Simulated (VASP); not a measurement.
# MgCd7O8 (P1) in VASP: single point with PBEsol+D3(BJ)

Aim: the single point of MgCd7O8 with PBEsol+D3(BJ).

Everything below comes from runs of VASP 6.6.1. Logs are shortened: lines on timing, memory, paths and dates and some standing lists are left out, and cuts for length are marked.

## Step 1: The cell of the first run

The typed cell holds 16 atoms: a = 6.553 Å, b = 6.553 Å, c = 6.553 Å, α = 60.00°, β = 60.00°, γ = 60.00°.

## Step 2: Single point, PBEsol+D3(BJ)

Input file INCAR:

```
PREC     = Accurate       # precision mode
ENCUT    = 600            # plane-wave cutoff, eV
EDIFF    = 1E-6           # SCF threshold, eV
ISMEAR   = -1             # smearing method
SIGMA    = 0.05           # smearing width, eV
LREAL    = F              # projectors in reciprocal space
LASPH    = T              # aspherical terms in the spheres
NELM     = 120            # most SCF steps
ALGO     = Normal         # electronic algorithm
ISIF     = 2              # what is computed and relaxed
LWAVE    = F              # write WAVECAR
LCHARG   = F              # write CHGCAR
GGA      = PS             # functional
IVDW     = 12             # dispersion correction
NBANDS   = 81             # bands
ISYM     = 0            
GGA_COMPAT= F
```

Input file KPOINTS:

```
Automatic mesh
0
Gamma
  1 1 1
  0.25 0.25 0.25
```

Input file POSCAR:

```
MgCd7O8
1.0
    0.0000000000      4.6334330000      4.6334330000
    4.6334330000      0.0000000000      4.6334330000
    4.6334330000      4.6334330000      0.0000000000
O Cd Mg
8 7 1
Direct
    0.7419050000      0.2488800000      0.2483660000
    0.2256180000      0.7505620000      0.7709570000
    0.2406350000      0.7443490000      0.2570790000
    0.7447320000      0.2589930000      0.7476000000
    0.2607460000      0.2446070000      0.7595200000
    0.7602160000      0.7350990000      0.2570960000
    0.2499550000      0.2469500000      0.2497390000
    0.7509460000      0.7417700000      0.7588180000
    0.9961290000      0.9965540000      0.0058890000
    0.4987470000      0.4965280000      0.5071250000
    0.5192010000      0.4835880000      0.9937940000
    0.0004230000      0.4969380000      0.9969500000
    0.5106540000      0.0125370000      0.4915230000
    0.5011630000      0.0076740000      0.0013340000
    0.9883980000      0.5035980000      0.4984680000
    0.9972960000      0.9940290000      0.5003470000
```

Potentials or basis: VASP PAW PBE potentials, release 64 (O, Cd, Mg).

Launch:

```sh
$ cat potpaw_PBE.64/O/POTCAR potpaw_PBE.64/Cd/POTCAR potpaw_PBE.64/Mg/POTCAR > POTCAR
$ mpirun -np 1 vasp_std > vasp.out
```

OUTCAR:

```text
PREC = Accurate
   ENCUT = 600
   EDIFF = 1E-6
   ISMEAR = -1
   LREAL = F
   LASPH = T
   NELM = 120
   ISIF = 2
   GGA = PS
   IVDW = 12
   ISYM = 0
 IVDW          = 12

 ion  position               nearest neighbor table
   1  0.742  0.249  0.248-  13 2.17  11 2.21   9 2.29  12 2.35  10 2.35  16 2.35
   2  0.226  0.751  0.771-  12 2.22   9 2.23  16 2.32  10 2.40  11 2.40  13 2.54
   3  0.241  0.744  0.257-  16 2.28  15 2.28   9 2.30  10 2.36  14 2.43  11 2.43
   4  0.745  0.259  0.748-  11 2.18  10 2.25  15 2.26  14 2.29   9 2.36  16 2.37
   5  0.261  0.245  0.760-  14 2.23  10 2.27  12 2.27  13 2.32   9 2.38  15 2.47
   6  0.760  0.735  0.257-  15 2.18   9 2.31  12 2.31  10 2.32  13 2.38  14 2.39
   7  0.250  0.247  0.250-  14 2.26  12 2.33  13 2.33  15 2.34  16 2.34  11 2.35
   8  0.751  0.742  0.759-  12 2.26  11 2.27  16 2.31  15 2.31  13 2.36  14 2.36
   9  0.996  0.997  0.006-   2 2.23   1 2.29   3 2.30   6 2.31   4 2.36   5 2.38  11 3.16  13 3.18
                            14 3.22  15 3.23  16 3.24  12 3.26  12 3.29  16 3.32  15 3.32  14 3.33
  10  0.499  0.497  0.507-   4 2.25   5 2.27   6 2.32   1 2.35   3 2.36   2 2.40  13 3.18  15 3.20
                            11 3.22  14 3.22  12 3.24  16 3.27  16 3.28  12 3.32  14 3.33  11 3.34
  11  0.519  0.484  0.994-   4 2.18   1 2.21   8 2.27   7 2.35   2 2.40   3 2.43  14 3.15   9 3.16
                            15 3.16  13 3.18  12 3.21  10 3.22  10 3.34  12 3.35  13 3.38  15 3.40
  12  0.000  0.497  0.997-   2 2.22   8 2.26   5 2.27   6 2.31   7 2.33   1 2.35  11 3.21  10 3.24
                            14 3.24  16 3.26   9 3.26  15 3.27  15 3.28   9 3.29  16 3.30  14 3.31
  13  0.511  0.013  0.492-   1 2.17   5 2.32   7 2.33   8 2.36   6 2.38   2 2.54  16 3.16  11 3.18
                             9 3.18  10 3.18  15 3.24  14 3.26  14 3.29  15 3.32  10 3.37   9 3.37
  14  0.501  0.008  0.001-   5 2.23   7 2.26   4 2.29   8 2.36   6 2.39   3 2.43  11 3.15  10 3.22
                             9 3.22  12 3.24  13 3.26  16 3.27  16 3.29  13 3.29  12 3.31   9 3.33
  15  0.988  0.504  0.498-   6 2.18   4 2.26   3 2.28   8 2.31   7 2.34   5 2.47  11 3.16  10 3.20
                             9 3.23  13 3.24  16 3.25  12 3.27  12 3.28  16 3.30  13 3.32   9 3.32
  16  0.997  0.994  0.500-   3 2.28   8 2.31   2 2.32   7 2.34   1 2.35   4 2.37  13 3.16   9 3.24
                            15 3.25  12 3.26  14 3.27  10 3.27  10 3.28  14 3.29  12 3.30  15 3.30

IMPORTANT INFORMATION: All symmetrisations will be switched off!
NOSYMM: (Re-)initialisation of all symmetry stuff for point group C_1.

----------------------------------------------------------------------------------------

                                     Primitive cell

  volume of cell :     198.9476

  direct lattice vectors                    reciprocal lattice vectors
     0.000000000  4.633433000  4.633433000    -0.107911348  0.107911348  0.107911348
     4.633433000  0.000000000  4.633433000     0.107911348 -0.107911348  0.107911348
     4.633433000  4.633433000  0.000000000     0.107911348  0.107911348 -0.107911348

  length of vectors
     6.552663789  6.552663789  6.552663789     0.186907937  0.186907937  0.186907937

  position of ions in fractional coordinates (direct lattice)
     0.741905000  0.248880000  0.248366000
     0.225618000  0.750562000  0.770957000
     0.240635000  0.744349000  0.257079000
     0.744732000  0.258993000  0.747600000
     0.260746000  0.244607000  0.759520000
     0.760216000  0.735099000  0.257096000
[... 8 lines left out ...]
     0.988398000  0.503598000  0.498468000
     0.997296000  0.994029000  0.500347000

  ion indices of the primitive-cell ions
   primitive index   ion index
                 1           1
                 2           2
                 3           3
                 4           4
                 5           5
                 6           6
[... 8 lines left out ...]
                15          15
                16          16

----------------------------------------------------------------------------------------

 KPOINTS: Automatic mesh

Automatic generation of k-mesh.
 Grid dimensions read from file:
 generate k-points for:    1    1    1

 Generating k-lattice:

  Cartesian coordinates                     Fractional coordinates (reciprocal lattice)
    -0.107911348  0.107911348  0.107911348     1.000000000  0.000000000  0.000000000
     0.107911348 -0.107911348  0.107911348     0.000000000  1.000000000  0.000000000
     0.107911348  0.107911348 -0.107911348     0.000000000  0.000000000  1.000000000

  Length of vectors
     0.186907937  0.186907937  0.186907937

  Shift w.r.t. Gamma in fractional coordinates (k-lattice)
     0.250000000  0.250000000  0.250000000

 Subroutine IBZKPT returns following result:
 ===========================================

 Found      4 irreducible k-points:

 Following reciprocal coordinates:
            Coordinates               Weight
  0.250000  0.250000  0.250000      2.000000
  0.250000  0.000000  0.000000      2.000000
  0.000000  0.000000 -0.250000      2.000000
  0.000000  0.250000  0.000000      2.000000
   k-points           NKPTS =      4   k-points in BZ     NKDIM =      4   number of bands    NBANDS=     81
   number of dos      NEDOS =    301   number of ions     NIONS =     16
   total plane-waves  NPLWV = 157464
   dimension x,y,z NGX =    54 NGY =   54 NGZ =   54
   dimension x,y,z NGXF=   108 NGYF=  108 NGZF=  108
   ions per type =               8   7   1
   NGX,Y,Z   is equivalent  to a cutoff of  13.70, 13.70, 13.70 a.u.
   NGXF,Y,Z  is equivalent  to a cutoff of  27.40, 27.40, 27.40 a.u.
 SYSTEM =  unknown system
   PREC   = accura    normal or accurate (medium, high low for compatibility)
   ISTART =      0    job   : 0-new  1-cont  2-samecut
   ICHARG =      2    charge: 1-file 2-atom 10-const
   ISPIN  =      1    spin polarized calculation?
   LNONCOLLINEAR =      F non collinear calculations
   LSORBIT =      F    spin-orbit coupling
   LASPH  =      T    aspherical Exc in radial PAW
   ENCUT  =  600.0 eV  44.10 Ry    6.64 a.u.  13.09 13.09 13.09*2*pi/ulx,y,z
   NELM   =    120;   NELMIN=  2; NELMDL= -5     # of ELM steps
   EDIFF  = 0.1E-05   stopping-criterion for ELM
   LREAL  =      F    real-space projection
   EDIFFG = 0.1E-04   stopping-criterion for IOM
   NSW    =      0    number of steps for IOM
   IBRION =     -1    ionic relax: 0-MD 1-quasi-New 2-CG
   NFREE  =      0    steps in history (QN), initial steepest desc. (CG)
   ISIF   =      2    stress and relaxation
   ISYM   =      0    0-nonsym 1-usesym 2-fastsym
   POTIM  = 0.5000    time-step for ionic-motion
   TEBEG  =    0.0;   TEEND  =   0.0 temperature during run
   PSTRESS=    0.0 pullay stress
   NELECT =     134.0000    total number of electrons
   NUPDOWN=      -1.0000    fix difference up-down
   EMIN   =  10.00;   EMAX   =-10.00  energy-range for DOS
   EFERMI =   0.00;   METHOD = LEGACY
   ISMEAR =    -1;   SIGMA  =   0.05  broadening in eV -4-tet -1-fermi 0-gaus
   EFERMI_NEDOS =   21; number of points for ismear=-14 and -15
   IALGO  =     38    algorithm
   IMIX   =      4    mixing-type and parameters
     AMIX     =   0.40;   BMIX     =  1.00
     AMIX_MAG =   1.60;   BMIX_MAG =  1.00
  volume/ion in A,a.u.               =      12.43        83.91
  Fermi-wavevector in a.u.,A,eV,Ry     =   1.435038  2.711829 28.018959  2.059335
  Thomas-Fermi vector in A             =   2.554381
   LORBIT       =      0    0 simple, 1 ext, 2 COOP (PROOUT), +10 PAW based schemes
   GGA     = PS    functional components
   LHFCALC =     F    Hartree Fock is set to
   AEXX    =    0.0000 exact exchange contribution
   IVDW    =    12    specifies the selected vdW correction
   LEPSILON=     F    determine dielectric tensor
   LRPA    =     F    only Hartree local field effects (RPA)
 non-spin polarized calculation
  energy-cutoff  :      600.00
  volume of cell :      198.95
 maximum number of plane-waves:      6624
 NGX is ok and might be reduce to    54

 number of electron     134.0000002 magnetization

 Free energy of the ion-electron system (eV)
  ---------------------------------------------------
  ext. energy  EPLUGINS =         0.00000000
  ---------------------------------------------------
  free energy    TOTEN  =       -66.61653574 eV

  energy without entropy =      -66.61651113  energy(sigma->0) =      -66.61652344

 E-fermi :   2.8902     XC(G=0): -11.8971

 val. band max:        2.2847586459   @ k =   0.0000   0.2500   0.0000
 cond. band min:       3.4670454404   @ k =   0.0000   0.2500   0.0000
 fundamental gap:      1.1822867945
 Fermi energy:         2.8901804009

 k-point     1 :       0.2500    0.2500    0.2500
  band No.  band energies     occupation
      1     -15.0869      2.00000
      2     -14.6906      2.00000
      3     -14.5219      2.00000
      4     -14.3702      2.00000
      5     -14.2802      2.00000
      6     -14.1744      2.00000
[... 71 lines left out ...]
     78      10.2257      0.00000
     79      10.6719      0.00000

 k-point     2 :       0.2500    0.0000    0.0000
  band No.  band energies     occupation
      1     -15.0954      2.00000
      2     -14.6582      2.00000
      3     -14.5324      2.00000
      4     -14.3575      2.00000
      5     -14.3106      2.00000
      6     -14.1754      2.00000
[... 71 lines left out ...]
     78      10.1439      0.00000
     79      10.7640      0.00000

 k-point     3 :       0.0000    0.0000   -0.2500
  band No.  band energies     occupation
      1     -15.0873      2.00000
      2     -14.6908      2.00000
      3     -14.5229      2.00000
      4     -14.3700      2.00000
      5     -14.2780      2.00000
      6     -14.1734      2.00000
[... 71 lines left out ...]
     78      10.2353      0.00000
     79      10.6892      0.00000

 k-point     4 :       0.0000    0.2500    0.0000
  band No.  band energies     occupation
      1     -15.0925      2.00000
      2     -14.6602      2.00000
      3     -14.5517      2.00000
      4     -14.3579      2.00000
      5     -14.2924      2.00000
      6     -14.1599      2.00000
[... 71 lines left out ...]
     78      10.1679      0.00000
     79      10.7173      0.00000
 [bands above 79 left out]

------------------------ aborting loop because EDIFF is reached ----------------------------------------

 Edisp (eV)   -4.05127

 E8    (eV) :    -2.5377

  FORCE on cell =-STRESS in cart. coord.  units (eV):
  Direction    XX          YY          ZZ          XY          YZ          ZX
  --------------------------------------------------------------------------------------
  -------------------------------------------------------------------------------------
  Total       4.70739     5.58070     5.76136     0.13518     0.07485    -0.08935
  in kB      37.90983    44.94287    46.39779     1.08861     0.60278    -0.71957
  external pressure =       43.08 kB  Pullay stress =        0.00 kB

 VOLUME and BASIS-vectors are now :
 -----------------------------------------------------------------------------
  energy-cutoff  :      600.00
  volume of cell :      198.95
      direct lattice vectors                 reciprocal lattice vectors
     0.000000000  4.633433000  4.633433000    -0.107911348  0.107911348  0.107911348
     4.633433000  0.000000000  4.633433000     0.107911348 -0.107911348  0.107911348
     4.633433000  4.633433000  0.000000000     0.107911348  0.107911348 -0.107911348

 POSITION                                       TOTAL-FORCE (eV/Angst)
 -----------------------------------------------------------------------------------
      2.30396      4.58835      4.59074        -0.009278      1.384912      0.480269
      7.04986      4.61756      4.52306        -0.332233     -0.980624      0.793167
      4.64005      2.30612      4.56386         0.993114      0.333260      0.260907
      4.66398      6.91462      4.65069        -1.548204      0.158493     -0.004386
      4.65256      4.72733      2.34152        -0.370828     -0.276973     -0.151230
      4.59727      4.71365      6.92844         0.366333     -0.827063     -0.330744
[... 8 lines left out ...]
      4.64301      6.88929      6.91306        -0.343421      0.898301      0.442245
      6.92409      6.93923      9.22667        -0.154713      0.450095      0.164979
 -----------------------------------------------------------------------------------
    total drift:                                0.000149     -0.000302      0.000459

  FREE ENERGIE OF THE ION-ELECTRON SYSTEM (eV)
  ---------------------------------------------------
  free  energy   TOTEN  =       -70.6678089800 eV

  energy  without entropy=      -70.6677843753  energy(sigma->0) =      -70.66779668
```

Wall time 3.8 min (1 thread of Intel Xeon 8481C, shared host); peak memory 0.42 GiB.

Results:

```yaml
Free_energy: -70.6678 eV
Pressure: 4.3 GPa
Largest_force: 1.679 eV/Å
Band_gap_on_the_k_mesh: 1.18 eV
Dispersion_energy_per_atom: -0.253 eV
```

Forces in eV/Å, atoms in the order of the input:
```
O   -0.009  1.385  0.480
O   -0.332 -0.981  0.793
O    0.993  0.333  0.261
O   -1.548  0.158 -0.004
O   -0.371 -0.277 -0.151
O    0.366 -0.827 -0.331
O    0.037  0.332 -1.115
O    0.257 -0.488  1.113
Cd  -0.425  0.218  0.429
Cd   0.315 -0.762  0.259
Cd   1.360 -0.979 -0.120
Cd   0.141  0.228 -0.048
Cd   0.088 -0.054 -1.439
Cd  -0.373  0.364 -0.735
Cd  -0.343  0.898  0.442
Mg  -0.155  0.450  0.165
```

Stress tensor (GPa, compression positive):
```
 3.79  0.11 -0.07
 0.11  4.49  0.06
-0.07  0.06  4.64
```

Caveat: the k points lie up to 0.59 Å⁻¹ apart; three body term missing; the PAW data sets were made with another functional, which shifts forces and pressure a little; a shifted mesh leaves out Γ, where band edges can lie.
